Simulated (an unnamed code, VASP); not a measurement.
# One calculation of GaP, two programs

```
Ga P
1.0
     0.02103    2.71955    2.69852
     2.71955    0.02103    2.69852
     2.74058    2.74058    0.00000
Ga P
1 1
Cartesian
  0.0000 0.0000 0.0059
  1.3703 1.3703 1.3434
```

Change from the starting cell: strained cell.

Alike in both runs: functional r2SCAN; k mesh 8 × 8 × 8; occupations gaussian, width 0.02 eV; no spin polarisation.

The unnamed code relaxed the structure, and its values are those at the end. VASP's run is a single point on that final structure, the one shown.

|  | VASP | unnamed code |
| --- | --- | --- |
| version | VASP 6.6.1 | unnamed code |
| potentials or method | VASP PAW PBE potentials, release 64 (Ga_d, P) | scalar-relativistic, plane waves, PAW |
| plane-wave cutoff (eV) | 550 | 500 |
| valence electrons in the cell | 18 | 18 |

The unnamed code gave:

* gap on the k mesh at the Fermi level (eV): 1.72
* least direct gap on the mesh (eV): 2.43
* pressure (GPa): 1.3

What did VASP give for the same quantities?

gap on the k mesh at the Fermi level (eV): 1.73; least direct gap on the mesh (eV): 2.41; pressure (GPa): 1.3.

VASP's potentials were made for PBE, not for r2SCAN. The unnamed code's warnings: stress scf threshold loose.

How long it took:

|  | unnamed code | VASP |
| --- | --- | --- |
| wall time | 8.3 s | not given |
| run on | 4 threads | 1 core |
| processor | Intel Xeon Platinum 8375C (Ice Lake) | Intel Xeon Platinum 8488C (Sapphire Rapids) |
| launch command | `dft run input.yaml --threads 4 --pin off --max-ram 10240MiB --backend cpu --events-out ev --progress --plain --runs-dir out` | `mpirun -np 1 vasp_std > vasp.out` |

Each run was timed once on a host shared with other jobs, which can slow it. The unnamed code's time covers its whole relaxation, of 2 steps. The unnamed code was a development build. These times show the scale of the cost.
